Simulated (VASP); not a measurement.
Input of a VASP 6.6.1 run:

File INCAR:

```
PREC = Accurate
ENCUT = 520
EDIFF = 1E-7
ISMEAR = 0
SIGMA = 0.1
LREAL = F
LASPH = T
NELM = 60
ALGO = Normal
ISIF = 2
LWAVE = F
LCHARG = T
GGA = PE
LELF = T
LVHAR = T
NBANDS = 25
```

Contents of KPOINTS:

```
regular mesh
0
Gamma
  4 4 2
```

The input POSCAR:

```
ScAl2P3
1.0
    3.8415668500      0.0000000000      0.0000000000
    0.0000000000      3.8415668500      0.0000000000
    0.0000000000      0.0000000000      8.5137684400
Sc Al P
1 2 3
Direct
    0.0000000000      0.0000000000      0.9040433800
    0.0000000000      0.0000000000      0.1835576000
    0.5000000000      0.5000000000      0.6439885600
    0.0000000000      0.0000000000      0.6811739200
    0.0000000000      0.5000000000      0.0248536400
    0.5000000000      0.0000000000      0.0248536400
```

Potentials or basis: VASP PAW PBE potentials, release 64 (Sc_sv, Al, P).

Run with:

```console
$ cat potpaw_PBE.64/Sc_sv/POTCAR potpaw_PBE.64/Al/POTCAR potpaw_PBE.64/P/POTCAR > POTCAR
$ mpirun -np 1 vasp_std > vasp.out
```

Problem. Estimate the largest force.

Solution. 14.310 eV/Å.

Problem. What does it give for the pressure?

Solution. 29.1 GPa.

Problem. Estimate the band gap on the k mesh.

Solution. Zero (bands 16 and 17 overlap by 0.31 eV).

Stress tensor (GPa, compression positive):
```
18.12  0.00  0.00
 0.00 18.12  0.00
 0.00  0.00 51.14
```

Caveat: the k points lie up to 0.41 Å⁻¹ apart; semilocal functionals underestimate gaps, and a narrow one can read as zero; forces of over 1 eV/Å act on the atoms, so gaps and moduli don't describe the material at rest.

Timing: the PBE single point behind this (6 atoms in its input) took 40 s (wall time) on one MPI rank of Intel Xeon Platinum 8375C (Ice Lake). The host was shared with other jobs, which can slow a run.
